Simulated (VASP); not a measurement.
# MgI2 (P1) in VASP: single point with r2SCAN

Aim: the single point of MgI2 with r2SCAN.

All numbers are computed with VASP 6.6.1; they aren't measurements. Logs are shortened: lines on timing, memory, paths and dates and some standing lists are left out, and cuts for length are marked.

### Step 1. The cell of the first run

The typed cell holds 3 atoms: a = 5.329 Å, b = 5.329 Å, c = 5.329 Å, α = 60.00°, β = 60.00°, γ = 60.00°.

### Step 2. Single point, r2SCAN

Contents of POSCAR:

```
MgI2
1.0
    0.0000000000      3.7682520000      3.7682520000
    3.7682520000      0.0000000000      3.7682520000
    3.7682520000      3.7682520000      0.0000000000
Mg I
1 2
Direct
   -0.0042498485     -0.0066878489     -0.0489623571
    0.2529625142      0.2686172528      0.2432635875
    0.7496759771      0.7494551851      0.7652710063
```

Contents of INCAR.step1:

```
ALGO = Normal
EDIFF = 1E-4
ENCUT = 520
GGA = PE
ISMEAR = -1
LASPH = True
LCHARG = False
LREAL = False
LWAVE = True
NBANDS = 15
NELM = 80
PREC = Accurate
SIGMA = 0.02
```

Contents of INCAR.step2:

```
ALGO = Normal
EDIFF = 1E-7
ENCUT = 520
ISIF = 2
ISMEAR = -1
ISTART = 1
LASPH = True
LCHARG = False
LMIXTAU = True
LREAL = False
LWAVE = False
METAGGA = R2SCAN
NBANDS = 15
NELM = 80
PREC = Accurate
SIGMA = 0.02
```

Contents of KPOINTS:

```
k-points
0
Gamma
  4 4 4
```

Potentials or basis: VASP PAW PBE potentials, release 64 (Mg, I).

Started as:

```
cat potpaw_PBE.64/Mg/POTCAR potpaw_PBE.64/I/POTCAR > POTCAR
cp INCAR.step1 INCAR
mpirun -np 1 vasp_std > vasp.out
cp INCAR.step2 INCAR
mpirun -np 1 vasp_std > vasp.out
```

OUTCAR:

```text
EDIFF = 1E-7
   ENCUT = 520
   ISIF = 2
   ISMEAR = -1
   ISTART = 1
   LASPH = True
   LREAL = False
   METAGGA = R2SCAN
   NELM = 80
   PREC = Accurate

 ion  position               nearest neighbor table
   1  0.996  0.993  0.951-   3 2.95   2 3.09   2 3.17   2 3.25   3 3.30   3 3.31   3 3.55   2 3.59

   2  0.253  0.269  0.243-   1 3.09   1 3.17   1 3.25   1 3.59
   3  0.750  0.749  0.765-   1 2.95   1 3.30   1 3.31   1 3.55

  LATTYP: Found a face centered cubic cell.
 ALAT       =     7.5365040000

  Lattice vectors:

 A1 = (   0.0000000000,   3.7682520000,   3.7682520000)
 A2 = (   3.7682520000,   0.0000000000,   3.7682520000)
 A3 = (   3.7682520000,   3.7682520000,   0.0000000000)

Analysis of symmetry for initial positions (statically):
=====================================================================
 Subroutine PRICEL returns:
 Original cell was already a primitive cell.

 Routine SETGRP: Setting up the symmetry group for a
 face centered cubic supercell.

 Subroutine GETGRP returns: Found  1 space group operations
 (whereof  1 operations were pure point group operations)
 out of a pool of 48 trial point group operations.

The static configuration has the point symmetry C_1 .

Analysis of symmetry for dynamics (positions and initial velocities):
=====================================================================
 Subroutine PRICEL returns:
 Original cell was already a primitive cell.

 Routine SETGRP: Setting up the symmetry group for a
 face centered cubic supercell.

 Subroutine GETGRP returns: Found  1 space group operations
 (whereof  1 operations were pure point group operations)
 out of a pool of 48 trial point group operations.

The dynamic configuration has the point symmetry C_1 .

 Subroutine INISYM returns: Found  1 space group operations
 (whereof  1 operations are pure point group operations),
 and found     1 'primitive' translations

----------------------------------------------------------------------------------------

                                     Primitive cell

  volume of cell :     107.0163

  direct lattice vectors                    reciprocal lattice vectors
     0.000000000  3.768252000  3.768252000    -0.132687517  0.132687517  0.132687517
     3.768252000  0.000000000  3.768252000     0.132687517 -0.132687517  0.132687517
     3.768252000  3.768252000  0.000000000     0.132687517  0.132687517 -0.132687517

  length of vectors
     5.329113085  5.329113085  5.329113085     0.229821520  0.229821520  0.229821520

  position of ions in fractional coordinates (direct lattice)
     0.995750151  0.993312151  0.951037643
     0.252962514  0.268617253  0.243263588
     0.749675977  0.749455185  0.765271006

  ion indices of the primitive-cell ions
   primitive index   ion index
                 1           1
                 2           2
                 3           3

----------------------------------------------------------------------------------------

 KPOINTS: k-points

Automatic generation of k-mesh.
 Grid dimensions read from file:
 generate k-points for:    4    4    4

 Generating k-lattice:

  Cartesian coordinates                     Fractional coordinates (reciprocal lattice)
    -0.033171879  0.033171879  0.033171879     0.250000000  0.000000000  0.000000000
     0.033171879 -0.033171879  0.033171879     0.000000000  0.250000000  0.000000000
     0.033171879  0.033171879 -0.033171879     0.000000000  0.000000000  0.250000000

  Length of vectors
     0.057455380  0.057455380  0.057455380

  Shift w.r.t. Gamma in fractional coordinates (k-lattice)
     0.000000000  0.000000000  0.000000000

 Subroutine IBZKPT returns following result:
 ===========================================

 Found     36 irreducible k-points:

 Following reciprocal coordinates:
            Coordinates               Weight
  0.000000  0.000000  0.000000      1.000000
  0.250000  0.000000  0.000000      2.000000
  0.000000  0.250000  0.000000      2.000000
  0.000000  0.000000  0.250000      2.000000
  0.250000  0.250000  0.250000      2.000000
  0.500000  0.000000  0.000000      1.000000
[... 16 lines left out ...]
  0.250000  0.500000  0.500000      2.000000
  0.500000  0.000000  0.250000      2.000000
 [... further k-points ...]
   k-points           NKPTS =     36   k-points in BZ     NKDIM =     36   number of bands    NBANDS=     15
   number of dos      NEDOS =    301   number of ions     NIONS =      3
   total plane-waves  NPLWV =  64000
   dimension x,y,z NGX =    40 NGY =   40 NGZ =   40
   dimension x,y,z NGXF=    80 NGYF=   80 NGZF=   80
   ions per type =               1   2
   NGX,Y,Z   is equivalent  to a cutoff of  12.48, 12.48, 12.48 a.u.
   NGXF,Y,Z  is equivalent  to a cutoff of  24.96, 24.96, 24.96 a.u.
 SYSTEM =  unknown system
   PREC   = accura    normal or accurate (medium, high low for compatibility)
   ISTART =      1    job   : 0-new  1-cont  2-samecut
   ICHARG =      0    charge: 1-file 2-atom 10-const
   ISPIN  =      1    spin polarized calculation?
   LNONCOLLINEAR =      F non collinear calculations
   LSORBIT =      F    spin-orbit coupling
   LASPH  =      T    aspherical Exc in radial PAW
   ENCUT  =  520.0 eV  38.22 Ry    6.18 a.u.   9.91  9.91  9.91*2*pi/ulx,y,z
   NELM   =     80;   NELMIN=  2; NELMDL=  0     # of ELM steps
   EDIFF  = 0.1E-06   stopping-criterion for ELM
   LREAL  =      F    real-space projection
   EDIFFG = 0.1E-05   stopping-criterion for IOM
   NSW    =      0    number of steps for IOM
   IBRION =     -1    ionic relax: 0-MD 1-quasi-New 2-CG
   NFREE  =      0    steps in history (QN), initial steepest desc. (CG)
   ISIF   =      2    stress and relaxation
   ISYM   =      2    0-nonsym 1-usesym 2-fastsym
   POTIM  = 0.5000    time-step for ionic-motion
   TEBEG  =    0.0;   TEEND  =   0.0 temperature during run
   PSTRESS=    0.0 pullay stress
   NELECT =      16.0000    total number of electrons
   NUPDOWN=      -1.0000    fix difference up-down
   EMIN   =  10.00;   EMAX   =-10.00  energy-range for DOS
   EFERMI =   0.00;   METHOD = LEGACY
   ISMEAR =    -1;   SIGMA  =   0.02  broadening in eV -4-tet -1-fermi 0-gaus
   EFERMI_NEDOS =   21; number of points for ismear=-14 and -15
   IALGO  =     38    algorithm
   IMIX   =      4    mixing-type and parameters
     AMIX     =   0.40;   BMIX     =  1.00
     AMIX_MAG =   1.60;   BMIX_MAG =  1.00
  volume/ion in A,a.u.               =      35.67       240.73
  Fermi-wavevector in a.u.,A,eV,Ry     =   0.868890  1.641964 10.271992  0.754970
  Thomas-Fermi vector in A             =   1.987634
   LORBIT       =      0    0 simple, 1 ext, 2 COOP (PROOUT), +10 PAW based schemes
   METAGGA = R2SCAN    functional components
   LHFCALC =     F    Hartree Fock is set to
   AEXX    =    0.0000 exact exchange contribution
   IVDW    =     0    specifies the selected vdW correction
   LEPSILON=     F    determine dielectric tensor
   LRPA    =     F    only Hartree local field effects (RPA)
 non-spin polarized calculation
  energy-cutoff  :      520.00
  volume of cell :      107.02
 maximum number of plane-waves:      2891
   NGX = 19   NGY = 19   NGZ = 19

 number of electron      16.0000000 magnetization

 Free energy of the ion-electron system (eV)
  ---------------------------------------------------
  ext. energy  EPLUGINS =         0.00000000
  ---------------------------------------------------
  free energy    TOTEN  =       -55.45874464 eV

  energy without entropy =      -55.45874464  energy(sigma->0) =      -55.45874464

 E-fermi :   3.3889     XC(G=0):  -8.4253

 val. band max:        2.9651376042   @ k =   0.5000   0.5000   0.0000
 cond. band min:       4.2720910595   @ k =   0.0000   0.0000   0.0000
 fundamental gap:      1.3069534553
 Fermi energy:         3.3889400910

 k-point     1 :       0.0000    0.0000    0.0000
  band No.  band energies     occupation
      1     -10.3765      2.00000
      2      -8.7321      2.00000
      3      -0.1811      2.00000
      4      -0.1110      2.00000
      5      -0.0759      2.00000
      6       1.7278      2.00000
      7       1.8183      2.00000
      8       1.8964      2.00000
      9       4.2721      0.00000
     10       6.4274      0.00000
     11       6.5068      0.00000
     12       6.6649      0.00000
     13       8.7276      0.00000
     14       8.8225      0.00000
     15       9.7873      0.00000

 k-point     2 :       0.2500    0.0000    0.0000
  band No.  band energies     occupation
      1     -10.1495      2.00000
      2      -8.9869      2.00000
      3      -0.2566      2.00000
      4      -0.0503      2.00000
      5       0.0382      2.00000
      6       0.8960      2.00000
      7       1.3093      2.00000
      8       1.4173      2.00000
      9       5.4778      0.00000
     10       7.0215      0.00000
     11       7.2303      0.00000
     12       7.5644      0.00000
     13       9.8392      0.00000
     14       9.9272      0.00000
     15      11.1243      0.00000

 k-point     3 :       0.0000    0.2500    0.0000
  band No.  band energies     occupation
      1     -10.1506      2.00000
      2      -8.9842      2.00000
      3      -0.2984      2.00000
      4      -0.0454      2.00000
      5       0.0469      2.00000
      6       0.8646      2.00000
      7       1.3678      2.00000
      8       1.4104      2.00000
      9       5.5684      0.00000
     10       7.0072      0.00000
     11       7.1873      0.00000
     12       7.5538      0.00000
     13       9.8546      0.00000
     14       9.9168      0.00000
     15      11.0923      0.00000
[... 343 lines left out ...]
 k-point    23 :       0.2500    0.5000    0.5000
  band No.  band energies     occupation
      1      -9.7454      2.00000
      2      -9.3510      2.00000
      3      -1.4169      2.00000
      4      -0.5977      2.00000
      5      -0.4850      2.00000
      6       1.5518      2.00000
      7       1.7879      2.00000
      8       2.1856      2.00000
      9       5.3115      0.00000
     10       7.9631      0.00000
     11       9.0504      0.00000
     12       9.2908      0.00000
     13       9.7972      0.00000
     14      10.6280      0.00000
     15      11.4485      0.00000

 k-point    24 :       0.5000    0.0000    0.2500
  band No.  band energies     occupation
      1      -9.7394      2.00000
      2      -9.3574      2.00000
      3      -1.4248      2.00000
      4      -0.6001      2.00000
      5      -0.4763      2.00000
      6       1.5761      2.00000
      7       1.7367      2.00000
      8       2.2081      2.00000
      9       5.3441      0.00000
     10       7.9983      0.00000
     11       9.1225      0.00000
     12       9.2807      0.00000
     13       9.6778      0.00000
     14      10.5634      0.00000
     15      11.3658      0.00000

 [... further k-points ...]

------------------------ aborting loop because EDIFF is reached ----------------------------------------

  FORCE on cell =-STRESS in cart. coord.  units (eV):
  Direction    XX          YY          ZZ          XY          YZ          ZX
  --------------------------------------------------------------------------------------
  -------------------------------------------------------------------------------------
  Total        0.1303574      0.1669993      0.0984607      0.3319810      0.1276603      0.0371258
  in kB        1.9516257      2.5002038      1.4740888      4.9702013      1.9112460      0.5558224
  external PRESSURE =       1.9753061 kB  Pullay stress =       0.0000000 kB

 VOLUME and BASIS-vectors are now :
 -----------------------------------------------------------------------------
  energy-cutoff  :      520.00
  volume of cell :      107.02
      direct lattice vectors                 reciprocal lattice vectors
     0.000000000  3.768252000  3.768252000    -0.132687517  0.132687517  0.132687517
     3.768252000  0.000000000  3.768252000     0.132687517 -0.132687517  0.132687517
     3.768252000  3.768252000  0.000000000     0.132687517  0.132687517 -0.132687517

 POSITION                                       TOTAL-FORCE (eV/Angst)
 -----------------------------------------------------------------------------------
      7.32680      7.33599      7.49529        -0.035247     -0.030706      0.032606
      1.92890      1.86991      1.96544         0.059554      0.172577     -0.101006
      5.70787      5.70870      5.64910        -0.024307     -0.141871      0.068400
 -----------------------------------------------------------------------------------
    total drift:                                0.001620      0.000894      0.000596

  FREE ENERGIE OF THE ION-ELECTRON SYSTEM (eV)
  ---------------------------------------------------
  free  energy   TOTEN  =       -55.4587446445 eV

  energy  without entropy=      -55.4587446445  energy(sigma->0) =      -55.45874464
```

Run time: 5 min. Hardware: 1 thread of Intel Xeon Platinum 8259CL at 2.50GHz (Skylake/Cascade Lake), shared host; peak memory 0.28 GiB.

Results:

```
Free energy            : -55.4587 eV
Pressure               : 0.2 GPa
Largest force          : 0.209 eV/Å
Band gap on the k mesh : 1.31 eV (least direct gap 1.54 eV)
```

Forces in eV/Å, atoms in the order of the input:
```
Mg  -0.035 -0.031  0.033
I    0.060  0.173 -0.101
I   -0.024 -0.142  0.068
```

Stress tensor (GPa, compression positive):
```
0.20 0.50 0.06
0.50 0.25 0.19
0.06 0.19 0.15
```

Caveat: the atoms stand as in a frame of molecular dynamics; the structure was generated, so it needn't be the stable form of MgI2; the PAW data sets were made with another functional, which shifts forces and pressure a little; spin-orbit coupling is left out, which moves the levels of the heavy elements.
